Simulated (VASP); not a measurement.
Wanted: the native input for a VASP 6.6.1 run.

```
Task                   : single point
Functional             : PBEsol
Dispersion             : D4
Potentials or basis    : VASP PAW PBE potentials, release 64 (Se, Ta_pv)
Cutoff                 : 400 eV
k mesh                 : 6 × 6 × 1
Occupations            : gaussian, width 0.04 eV
Spin                   : no spin polarisation
Dipole correction      : yes
Further INCAR settings : ALGO = Normal; EDIFF = 1e-06; NBANDS = 44; NELMDL = -8
```

The structure of TaSe2 lies in POSCAR:

```
TaSe2
1.0
    0.0000000292      6.0453009027      0.0000000000
   -5.2353841699     -3.0226504261      0.0000000000
    0.0000000000      0.0000000000     21.5400000000
Se Ta
6 3
Direct
    0.3333330000      0.3333330000      0.3487782834
    1.0013065190      0.6660254973      0.3487808459
    0.6660346988      0.9981653638      0.3487875828
    0.3330333554      0.3345034765      0.5014227328
    1.0026886743      0.6664221319      0.5014308282
    0.6649852879      0.9965743252      0.5014271396
    0.6680296019      0.6654588694      0.4251635009
    0.3339209599      1.0006746236      0.4251983430
    0.9987466400      0.3313919171      0.4251907930
```

One way to write it, as run:

INCAR

```
SYSTEM = TaSe2
ALGO     = Normal         ! electronic algorithm
DIPOL    = 0.5 0.5 0.425
EDIFF    = 1E-6           ! SCF threshold, eV
ENCUT    = 400            ! plane-wave cutoff, eV
GGA      = PS             ! functional
GGA_COMPAT= .False.      
IDIPOL   = 3            
ISIF     = 2              ! what is computed and relaxed
ISMEAR   = 0              ! smearing method
IVDW     = 13             ! dispersion correction
LASPH    = .True.         ! aspherical terms in the spheres
LCHARG   = .False.        ! write CHGCAR
LDIPOL   = .True.       
LREAL    = .False.        ! projectors in reciprocal space
LWAVE    = .False.        ! write WAVECAR
NBANDS   = 44             ! bands
NELM     = 120            ! most SCF steps
NELMDL   = -8           
PREC     = Accurate       ! precision mode
SIGMA    = 0.04           ! smearing width, eV
```

KPOINTS

```
k-points
0
Gamma
  6 6 1
  0 0 0
```

Potentials or basis: VASP PAW PBE potentials, release 64 (Se, Ta_pv).

Run with:

```console
$ cat potpaw_PBE.64/Se/POTCAR potpaw_PBE.64/Ta_pv/POTCAR > POTCAR
$ mpirun -np 1 vasp_std > vasp.out
```

It gave:

```yaml
Largest_force: 0.122 eV/Å
Band_gap_on_the_k_mesh: zero (an odd number of electrons rules out a gap without spin polarisation)
Dispersion_energy_per_atom: -0.133 eV
```

Caveat: the PAW data sets were made with another functional, which shifts forces and pressure a little; spin-orbit coupling is left out, which moves the levels of the heavy elements; an odd number of electrons without spin polarisation forces a metal; a magnetic or distorted state may lie lower.

It took 20 min on 1 thread of Oxide Virtual Turin-like Processor, with other jobs on the host, peak memory 0.64 GiB.
